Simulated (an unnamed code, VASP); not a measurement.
BN in VASP and in the unnamed code

```
B N
1.0
     2.53271   -0.03355    0.03381
    -1.29542    2.18929   -0.01639
     0.05592    0.00099    4.16499
B N
2 2
Direct
  0.66279 0.31668 0.99854
  0.33003 0.67978 0.49744
  0.67577 0.34356 0.61516
  0.33141 0.65998 0.13886
```

Change from the starting cell: all atoms moved at random (sigma 0.03 Å a component), cell strained at random (sigma 0.01).

Alike in both runs: task single point; functional r2SCAN; k mesh 12 × 12 × 6; occupations gaussian, width 0.05 eV; no spin polarisation.

|  | VASP | unnamed code |
| --- | --- | --- |
| version | VASP 6.6.1 | unnamed code |
| potentials or method | VASP PAW PBE potentials, release 64 (B, N) | scalar-relativistic, plane waves, PAW |
| plane-wave cutoff (eV) | 520 | 500 |
| valence electrons in the cell | 16 | 16 |

```csv
,VASP,unnamed code,unnamed code less VASP
gap on the k mesh at the Fermi level (eV),5.24,5.27,+0.034
least direct gap on the mesh (eV),8.14,8.17,+0.028
pressure (GPa),15.7,14.5,-1.21
"traceless stress, the component that is largest in VASP (GPa)",13.59,13.47,-0.117
rms of the force components (eV/Å),1.334,1.330,-0.0039
```

VASP's potentials were made for PBE, not for r2SCAN. Atom by atom the forces differ by 0.008 eV/Å (rms over components).

Cost of the runs:

- unnamed code: 6.4 s of wall time on 2 threads of an Intel Xeon 6975P-C (Granite Rapids), started by `dft run input.yaml --threads 2 --pin off --max-ram 5120MiB --backend cpu --events-out ev --progress --plain --runs-dir out`.

Each run was timed once on a host shared with other jobs, which can slow it. A run may also have computed things that aren't shown. The unnamed code was a development build.
